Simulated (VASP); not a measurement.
# InGaO (P4mm) in VASP: single point with PBE

Aim: the single point of InGaO with PBE.

Everything below comes from runs of VASP 6.6.1. Logs are shortened: lines on timing, memory, paths and dates and some standing lists are left out, and cuts for length are marked.

### Step 1. The cell of the first run

Symmetry: P4mm, No. 99, tetragonal system. Conventional cell: a = 3.168 Å, b = 3.168 Å, c = 6.734 Å, α = 90.00°, β = 90.00°, γ = 90.00°. Within 2.7 Å of In (site symmetry 4mm) lie 1 O at 2.04 Å. Within 2.3 Å of Ga (site symmetry 4mm) lie 1 O at 1.75 Å. Within 2.3 Å of O (site symmetry 4mm) lie 1 Ga at 1.75 Å and 1 In at 2.04 Å.

The cell was generated, and may not be a known phase.

### Step 2. Single point, PBE

Contents of INCAR:

```
SYSTEM = InGaO
PREC = Accurate
ENCUT = 600
EDIFF = 1E-6
ISMEAR = 0
SIGMA = 0.15
LREAL = .FALSE.
LASPH = .TRUE.
NELM = 120
ALGO = Normal
ISIF = 2
LWAVE = .FALSE.
LCHARG = .TRUE.
GGA = PE
LELF = .TRUE.
LVHAR = .TRUE.
NBANDS = 23
GGA_COMPAT = .FALSE.
```

Contents of KPOINTS:

```
Automatic mesh
0
G
  4 4 3
  0 0 0
```

Contents of POSCAR:

```
InGaO
1.0
    3.1678537255      0.0000000000      0.0000000000
    0.0000000000      3.1678537255      0.0000000000
    0.0000000000      0.0000000000      6.7343981917
In Ga O
1 1 1
Direct
    0.5000000000      0.5000000000      0.4272618763
    0.5000000000      0.5000000000     -0.0095788659
    0.5000000000      0.5000000000      0.7307543796
```

Potentials or basis: VASP PAW PBE potentials, release 64 (In_d, Ga_d, O).

On the command line:

```bash
cat potpaw_PBE.64/In_d/POTCAR potpaw_PBE.64/Ga_d/POTCAR potpaw_PBE.64/O/POTCAR > POTCAR
mpirun -np 1 vasp_std > vasp.out
```

OUTCAR:

```text
SYSTEM = InGaO
   PREC = Accurate
   ENCUT = 600
   EDIFF = 1E-6
   ISMEAR = 0
   LREAL = .FALSE.
   LASPH = .TRUE.
   NELM = 120
   ISIF = 2
   GGA = PE

 ion  position               nearest neighbor table
   1  0.500  0.500  0.427-   3 2.04   2 2.94
   2  0.500  0.500  0.990-   3 1.75   1 2.94
   3  0.500  0.500  0.731-   2 1.75   1 2.04

  LATTYP: Found a simple tetragonal cell.
 ALAT       =     3.1678537255
 C/A-ratio  =     2.1258551610

  Lattice vectors:

 A1 = (   3.1678537255,   0.0000000000,   0.0000000000)
 A2 = (   0.0000000000,   3.1678537255,   0.0000000000)
 A3 = (   0.0000000000,   0.0000000000,   6.7343981917)

Analysis of symmetry for initial positions (statically):
=====================================================================
 Subroutine PRICEL returns:
 Original cell was already a primitive cell.

 Routine SETGRP: Setting up the symmetry group for a
 simple tetragonal supercell.

 Subroutine GETGRP returns: Found  8 space group operations
 (whereof  8 operations were pure point group operations)
 out of a pool of 16 trial point group operations.

The static configuration has the point symmetry C_4v.

Analysis of symmetry for dynamics (positions and initial velocities):
=====================================================================
 Subroutine PRICEL returns:
 Original cell was already a primitive cell.

 Routine SETGRP: Setting up the symmetry group for a
 simple tetragonal supercell.

 Subroutine GETGRP returns: Found  8 space group operations
 (whereof  8 operations were pure point group operations)
 out of a pool of 16 trial point group operations.

The dynamic configuration has the point symmetry C_4v.

 Subroutine INISYM returns: Found  8 space group operations
 (whereof  8 operations are pure point group operations),
 and found     1 'primitive' translations

----------------------------------------------------------------------------------------

                                     Primitive cell

  volume of cell :      67.5817

  direct lattice vectors                    reciprocal lattice vectors
     3.167853726  0.000000000  0.000000000     0.315671141  0.000000000  0.000000000
     0.000000000  3.167853726  0.000000000     0.000000000  0.315671141  0.000000000
     0.000000000  0.000000000  6.734398192     0.000000000  0.000000000  0.148491368

  length of vectors
     3.167853726  3.167853726  6.734398192     0.315671141  0.315671141  0.148491368

  position of ions in fractional coordinates (direct lattice)
     0.500000000  0.500000000  0.427261876
     0.500000000  0.500000000  0.990421134
     0.500000000  0.500000000  0.730754380

  ion indices of the primitive-cell ions
   primitive index   ion index
                 1           1
                 2           2
                 3           3

----------------------------------------------------------------------------------------

 KPOINTS: Automatic mesh

Automatic generation of k-mesh.
 Grid dimensions read from file:
 generate k-points for:    4    4    3

 Generating k-lattice:

  Cartesian coordinates                     Fractional coordinates (reciprocal lattice)
     0.078917785  0.000000000  0.000000000     0.250000000  0.000000000  0.000000000
     0.000000000  0.078917785  0.000000000     0.000000000  0.250000000  0.000000000
     0.000000000  0.000000000  0.049497123     0.000000000  0.000000000  0.333333333

  Length of vectors
     0.078917785  0.078917785  0.049497123

  Shift w.r.t. Gamma in fractional coordinates (k-lattice)
     0.000000000  0.000000000  0.000000000

 Subroutine IBZKPT returns following result:
 ===========================================

 Found     12 irreducible k-points:

 Following reciprocal coordinates:
            Coordinates               Weight
  0.000000  0.000000  0.000000      1.000000
  0.250000  0.000000  0.000000      4.000000
  0.500000  0.000000  0.000000      2.000000
  0.250000  0.250000  0.000000      4.000000
  0.500000  0.250000  0.000000      4.000000
  0.500000  0.500000  0.000000      1.000000
  0.000000  0.000000  0.333333      2.000000
  0.250000  0.000000  0.333333      8.000000
  0.500000  0.000000  0.333333      4.000000
  0.250000  0.250000  0.333333      8.000000
  0.500000  0.250000  0.333333      8.000000
  0.500000  0.500000  0.333333      2.000000
   k-points           NKPTS =     12   k-points in BZ     NKDIM =     12   number of bands    NBANDS=     23
   number of dos      NEDOS =    301   number of ions     NIONS =      3
   total plane-waves  NPLWV =  42336
   dimension x,y,z NGX =    28 NGY =   28 NGZ =   54
   dimension x,y,z NGXF=    56 NGYF=   56 NGZF=  108
   ions per type =               1   1   1
   NGX,Y,Z   is equivalent  to a cutoff of  14.69, 14.69, 13.33 a.u.
   NGXF,Y,Z  is equivalent  to a cutoff of  29.39, 29.39, 26.66 a.u.
 SYSTEM =  InGaO
   PREC   = accura    normal or accurate (medium, high low for compatibility)
   ISTART =      0    job   : 0-new  1-cont  2-samecut
   ICHARG =      2    charge: 1-file 2-atom 10-const
   ISPIN  =      1    spin polarized calculation?
   LNONCOLLINEAR =      F non collinear calculations
   LSORBIT =      F    spin-orbit coupling
   LASPH  =      T    aspherical Exc in radial PAW
   ENCUT  =  600.0 eV  44.10 Ry    6.64 a.u.   6.33  6.33 13.45*2*pi/ulx,y,z
   NELM   =    120;   NELMIN=  2; NELMDL= -5     # of ELM steps
   EDIFF  = 0.1E-05   stopping-criterion for ELM
   LREAL  =      F    real-space projection
   EDIFFG = 0.1E-04   stopping-criterion for IOM
   NSW    =      0    number of steps for IOM
   IBRION =     -1    ionic relax: 0-MD 1-quasi-New 2-CG
   NFREE  =      0    steps in history (QN), initial steepest desc. (CG)
   ISIF   =      2    stress and relaxation
   ISYM   =      2    0-nonsym 1-usesym 2-fastsym
   POTIM  = 0.5000    time-step for ionic-motion
   TEBEG  =    0.0;   TEEND  =   0.0 temperature during run
   PSTRESS=    0.0 pullay stress
   NELECT =      32.0000    total number of electrons
   NUPDOWN=      -1.0000    fix difference up-down
   EMIN   =  10.00;   EMAX   =-10.00  energy-range for DOS
   EFERMI =   0.00;   METHOD = LEGACY
   ISMEAR =     0;   SIGMA  =   0.15  broadening in eV -4-tet -1-fermi 0-gaus
   EFERMI_NEDOS =   21; number of points for ismear=-14 and -15
   IALGO  =     38    algorithm
   IMIX   =      4    mixing-type and parameters
     AMIX     =   0.40;   BMIX     =  1.00
     AMIX_MAG =   1.60;   BMIX_MAG =  1.00
  volume/ion in A,a.u.               =      22.53       152.02
  Fermi-wavevector in a.u.,A,eV,Ry     =   1.275994  2.411278 22.152455  1.628160
  Thomas-Fermi vector in A             =   2.408675
   LORBIT       =      0    0 simple, 1 ext, 2 COOP (PROOUT), +10 PAW based schemes
   GGA     = PE    functional components
   LHFCALC =     F    Hartree Fock is set to
   AEXX    =    0.0000 exact exchange contribution
   IVDW    =     0    specifies the selected vdW correction
   LEPSILON=     F    determine dielectric tensor
   LRPA    =     F    only Hartree local field effects (RPA)
 non-spin polarized calculation
 Gauss-broadening in eV      SIGMA  =   0.15
  energy-cutoff  :      600.00
  volume of cell :       67.58
 maximum number of plane-waves:      2280
 NGX is ok and might be reduce to    28

 number of electron      32.0000001 magnetization

 Free energy of the ion-electron system (eV)
  ---------------------------------------------------
  ext. energy  EPLUGINS =         0.00000000
  ---------------------------------------------------
  free energy    TOTEN  =       -11.54681336 eV

  energy without entropy =      -11.53517355  energy(sigma->0) =      -11.54099345

 E-fermi :   3.2367     XC(G=0):  -9.2363

 val. band max:        3.2112053633   @ k =   0.5000   0.2500   0.0000
 cond. band min:       3.3191989098   @ k =   0.5000   0.0000   0.0000
 fundamental gap:      0.1079935465
 Fermi energy:         3.2367082400

 k-point     1 :       0.0000    0.0000    0.0000
  band No.  band energies     occupation
      1     -14.8836      2.00000
      2     -11.3360      2.00000
      3     -11.2899      2.00000
      4     -11.1773      2.00000
      5     -11.1717      2.00000
      6     -11.0730      2.00000
[... 15 lines left out ...]
     22      12.1220      0.00000
     23      13.2203      0.00000

 k-point     2 :       0.2500    0.0000    0.0000
  band No.  band energies     occupation
      1     -14.8016      2.00000
      2     -11.2915      2.00000
      3     -11.1981      2.00000
      4     -11.1952      2.00000
      5     -11.1083      2.00000
      6     -11.0796      2.00000
[... 15 lines left out ...]
     22      13.1791      0.00000
     23      13.3331      0.00000

 k-point     3 :       0.5000    0.0000    0.0000
  band No.  band energies     occupation
      1     -14.7177      2.00000
      2     -11.2574      2.00000
      3     -11.2188      2.00000
      4     -11.1582      2.00000
      5     -11.1448      2.00000
      6     -11.0675      2.00000
[... 15 lines left out ...]
     22      14.7320      0.00000
     23      15.0584      0.00000

 k-point     4 :       0.2500    0.2500    0.0000
  band No.  band energies     occupation
      1     -14.7249      2.00000
      2     -11.2365      2.00000
      3     -11.2240      2.00000
      4     -11.1058      2.00000
      5     -11.1016      2.00000
      6     -11.0891      2.00000
[... 15 lines left out ...]
     22      13.2246      0.00000
     23      14.5853      0.00000

 k-point     5 :       0.5000    0.2500    0.0000
  band No.  band energies     occupation
      1     -14.6467      2.00000
      2     -11.2495      2.00000
      3     -11.1903      2.00000
      4     -11.1385      2.00000
      5     -11.0992      2.00000
      6     -11.0589      2.00000
[... 15 lines left out ...]
     22      10.7819      0.00000
     23      11.2622      0.00000

 k-point     6 :       0.5000    0.5000    0.0000
  band No.  band energies     occupation
      1     -14.5742      2.00000
      2     -11.2799      2.00000
      3     -11.1324      2.00000
      4     -11.1324      2.00000
      5     -11.1299      2.00000
      6     -11.1129      2.00000
[... 15 lines left out ...]
     22      10.2943      0.00000
     23      11.3700      0.00000

 k-point     7 :       0.0000    0.0000    0.3333
  band No.  band energies     occupation
      1     -14.8639      2.00000
      2     -11.3355      2.00000
      3     -11.3160      2.00000
      4     -11.2903      2.00000
      5     -11.1773      2.00000
      6     -11.0683      2.00000
[... 15 lines left out ...]
     22      12.6107      0.00000
     23      13.3225      0.00000

 k-point     8 :       0.2500    0.0000    0.3333
  band No.  band energies     occupation
      1     -14.7816      2.00000
      2     -11.3101      2.00000
      3     -11.2754      2.00000
      4     -11.1981      2.00000
      5     -11.1328      2.00000
      6     -11.0993      2.00000
[... 15 lines left out ...]
     22      13.5739      0.00000
     23      13.6689      0.00000

 k-point     9 :       0.5000    0.0000    0.3333
  band No.  band energies     occupation
      1     -14.6973      2.00000
      2     -11.2986      2.00000
      3     -11.2282      2.00000
      4     -11.2188      2.00000
      5     -11.1320      2.00000
      6     -11.0632      2.00000
[... 15 lines left out ...]
     22      13.4597      0.00000
     23      14.2664      0.00000

 k-point    10 :       0.2500    0.2500    0.3333
  band No.  band energies     occupation
      1     -14.7047      2.00000
      2     -11.2471      2.00000
      3     -11.2365      2.00000
      4     -11.2238      2.00000
      5     -11.0972      2.00000
      6     -11.0948      2.00000
[... 15 lines left out ...]
     22      12.5448      0.00000
     23      14.3239      0.00000

 k-point    11 :       0.5000    0.2500    0.3333
  band No.  band energies     occupation
      1     -14.6259      2.00000
      2     -11.2495      2.00000
      3     -11.2284      2.00000
      4     -11.1788      2.00000
      5     -11.1268      2.00000
      6     -11.0921      2.00000
[... 15 lines left out ...]
     22      11.2576      0.00000
     23      11.3445      0.00000

 k-point    12 :       0.5000    0.5000    0.3333
  band No.  band energies     occupation
      1     -14.5529      2.00000
      2     -11.2798      2.00000
      3     -11.1870      2.00000
      4     -11.1299      2.00000
      5     -11.1217      2.00000
      6     -11.1217      2.00000
[... 15 lines left out ...]
     22       9.4296      0.00000
     23      13.3369      0.00000

------------------------ aborting loop because EDIFF is reached ----------------------------------------

  FORCE on cell =-STRESS in cart. coord.  units (eV):
  Direction    XX          YY          ZZ          XY          YZ          ZX
  --------------------------------------------------------------------------------------
  -------------------------------------------------------------------------------------
  Total       -0.0589485     -0.0589485      0.1683688      0.0000000     -0.0000000      0.0000000
  in kB       -1.3975073     -1.3975073      3.9915644      0.0000000     -0.0000000      0.0000000
  external PRESSURE =       0.3988499 kB  Pullay stress =       0.0000000 kB

 VOLUME and BASIS-vectors are now :
 -----------------------------------------------------------------------------
  energy-cutoff  :      600.00
  volume of cell :       67.58
      direct lattice vectors                 reciprocal lattice vectors
     3.167853726  0.000000000  0.000000000     0.315671141  0.000000000  0.000000000
     0.000000000  3.167853726  0.000000000     0.000000000  0.315671141  0.000000000
     0.000000000  0.000000000  6.734398192     0.000000000  0.000000000  0.148491368

 POSITION                                       TOTAL-FORCE (eV/Angst)
 -----------------------------------------------------------------------------------
      1.58393      1.58393      2.87735         0.000000      0.000000     -0.049405
      1.58393      1.58393      6.66989         0.000000      0.000000      0.003176
      1.58393      1.58393      4.92119         0.000000     -0.000000      0.046228
 -----------------------------------------------------------------------------------
    total drift:                                0.000000      0.000000     -0.000119

  FREE ENERGIE OF THE ION-ELECTRON SYSTEM (eV)
  ---------------------------------------------------
  free  energy   TOTEN  =       -11.5468133593 eV

  energy  without entropy=      -11.5351735482  energy(sigma->0) =      -11.54099345
```

It took 24 s on 1 thread of Intel Xeon 8481C, shared host; peak memory 0.21 GiB.

Results:

- Free energy: -11.5468 eV
- Pressure: 0.0 GPa
- Largest force: 0.049 eV/Å
- Band gap on the k mesh: zero (bands 16 and 17 overlap by 1.91 eV)

Forces on the atoms (eV/Å):
```
In   0.000  0.000 -0.049
Ga   0.000  0.000  0.003
O    0.000  0.000  0.046
```

Stress tensor (GPa, compression positive):
```
-0.14  0.00  0.00
 0.00 -0.14  0.00
 0.00  0.00  0.40
```

Caveat: the k points lie up to 0.50 Å⁻¹ apart, too coarse for converged energies and pressures of a metal; spin-orbit coupling is left out, which moves the levels of the heavy elements.

The gap in the log of VASP goes by the Fermi energy; the results here count the filled bands.